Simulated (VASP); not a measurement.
A run of VASP 6.6.1 is set up as follows.

Contents of INCAR:

```
  ALGO = Normal
  EDIFF = 1E-6
  ENCUT = 520
  GGA = PE
  GGA_COMPAT = False
  ISIF = 2
  ISMEAR = -1
  LASPH = True
  LCHARG = True
  LELF = True
  LREAL = False
  LVHAR = True
  LWAVE = False
  NBANDS = 90
  NELM = 120
  PREC = Accurate
  SIGMA = 0.01
```

File KPOINTS:

```
k-points
0
Gamma
  1 1 1
```

File POSCAR:

```
TiSi12N16
1.0
    7.6633883341      0.0000000029      0.0000000000
   -3.8316941696      6.6366889750      0.0000000000
    0.0000000000      0.0000000000      5.8522780000
Si N Ti
12 16 1
Direct
    0.2261725647      0.8184010414      0.3769981118
    0.4009657465      0.2225336202      0.1281431461
    0.8208439303      0.5961899485      0.1281329423
    0.1787449210      0.4056536905      0.3769998596
    0.5914955963      0.7709713550      0.3769962364
    0.7746174051      0.1763177136      0.1281385576
    0.2229989140      0.8203712653      0.8705074536
    0.4061182642      0.2257170373      0.6216613121
    0.8188640230      0.5910252106      0.6216520336
    0.1767829720      0.4005195559      0.8705179470
    0.5966483277      0.7741484775      0.8705104682
    0.7714388984      0.1782799511      0.6216587745
    0.3321395184      0.6650120634      0.3713001997
    0.6654739764      0.3316747373      0.1269468541
    0.9637700374      0.6662060343      0.3755168924
    0.2792536132      0.9575248230      0.1251616358
    0.6775356922      0.7178883880      0.1251619454
    0.3309468936      0.2954482811      0.3755241614
    0.0396230256      0.3196111179      0.1251631735
    0.7017262667      0.0333807467      0.3755187323
    0.3321449576      0.6650147969      0.8717007678
    0.6654745330      0.3316715440      0.6273357491
    0.9579929646      0.6770627872      0.8734782467
    0.2959162360      0.9633099849      0.6231321668
    0.6666425952      0.7012100133      0.6231262773
    0.3200628923      0.2787880615      0.8734913095
    0.0338440248      0.3305034265      0.6231384730
    0.7183523305      0.0391557200      0.8734886516
   -0.0011970267     -0.0016638681     -0.0006820036
```

Potentials or basis: VASP PAW PBE potentials, release 64 (Si, N, Ti_sv).

Command:

```bash
$ cat potpaw_PBE.64/Si/POTCAR potpaw_PBE.64/N/POTCAR potpaw_PBE.64/Ti_sv/POTCAR > POTCAR
$ mpirun -np 1 vasp_gam > vasp.out
```

Q: What does it give for the largest force?

A: 0.010 eV/Å.

Q: What does it give for the pressure?

A: 3.8 GPa.

Stress tensor (GPa, compression positive):
```
-4.65  0.00  0.00
 0.00 -4.65  0.00
 0.00  0.00 20.59
```

Caveat: the k points lie up to 1.07 Å⁻¹ apart, too coarse for converged energies, forces and pressures.

Cost: the PBE single point behind this (29 atoms in its input) took 1.8 min on one MPI rank of Intel Xeon Platinum 8375C (Ice Lake). The host was shared with other jobs.
